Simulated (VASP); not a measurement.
A run of VASP 6.6.1:

File INCAR:

```
SYSTEM = Lu
PREC     = Accurate       ! precision mode
ENCUT    = 520            ! plane-wave cutoff, eV
EDIFF    = 1E-6           ! SCF threshold, eV
ISMEAR   = -1             ! smearing method
SIGMA    = 0.08           ! smearing width, eV
LREAL    = .FALSE.        ! projectors in reciprocal space
LASPH    = .TRUE.         ! aspherical terms in the spheres
NELM     = 80             ! most SCF steps
ALGO     = Normal         ! electronic algorithm
ISIF     = 2              ! what is computed and relaxed
LWAVE    = .FALSE.        ! write WAVECAR
LCHARG   = .FALSE.        ! write CHGCAR
GGA      = PE             ! functional
NBANDS   = 18             ! bands
```

Contents of KPOINTS:

```
Automatic mesh
0
G
  15 15 15
  0 0 0
```

The input POSCAR:

```
Lu
1.0
   -1.9104979226      1.9104979226      1.9104979226
    1.9104979226     -1.9104979226      1.9104979226
    1.9104979226      1.9104979226     -1.9104979226
Lu
1
Direct
    0.0000000000      0.0000000000      0.0000000000
```

Potentials or basis: VASP PAW PBE potentials, release 64 (Lu).

Launch:

```console
$ cat potpaw_PBE.64/Lu/POTCAR > POTCAR
$ mpirun -np 1 vasp_std > vasp.out
```

Hardware: 1 thread of AMD EPYC 7R13, on a shared host.

Q: Estimate the wall time of this run.

A: It took 110 s on 1 thread of AMD EPYC 7R13, with other jobs on the host, peak memory 0.18 GiB. Counts: scf iterations 12, k points 120.
